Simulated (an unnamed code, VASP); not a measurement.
One calculation of ZrS, two programs

```xyz
2
Lattice="0.0000 2.6125 2.6125 2.6125 0.0000 2.6125 2.6125 2.6125 0.0000" Properties=species:S:1:pos:R:3 pbc="T T T"
Zr    0.0000    0.0000    0.0000
S     2.6125    2.6125    2.6125
```

Alike in both runs: functional r2SCAN; k mesh 14 × 14 × 14; occupations gaussian, width 0.1 eV; no spin polarisation.

The unnamed code relaxed the structure, and its values are those at the end. VASP's run is a single point on that final structure, the one shown.

```csv
,VASP,unnamed code
version,VASP 6.6.1,unnamed code
potentials or method,"VASP PAW PBE potentials, release 64 (Zr_sv, S), cutoff 520 eV","scalar-relativistic, plane waves, PAW"
valence electrons in the cell,18,18
```

|  | VASP | unnamed code | unnamed code less VASP |
| --- | --- | --- | --- |
| gap on the k mesh at the Fermi level (eV) | none | none | - |
| pressure (GPa) | 0.0 | 0.0 | 0.00 |

VASP's potentials were made for PBE, not for r2SCAN. A gap of «none» marks a metal or a gap that the smearing closes. With one functional, cell and mesh, what is left measures potentials, basis and numerics.

Run times:

|  | unnamed code | VASP |
| --- | --- | --- |
| wall time | 63 s | not given |
| run on | 1 thread | 1 core |
| processor | Intel Xeon at 2.5 GHz (Skylake/Cascade Lake) | Intel Xeon 6975P-C |
| launch command | `dft run input.yaml --threads 1 --pin off --max-ram 2560MiB --backend cpu --events-out ev --progress --plain --runs-dir out` | `mpirun -np 1 vasp_std > vasp.out` |

Each time is that of a single run on a shared host, so it is rough. The unnamed code's time covers its whole relaxation, of 4 steps. The unnamed code was a development build. These times show the scale of the cost.
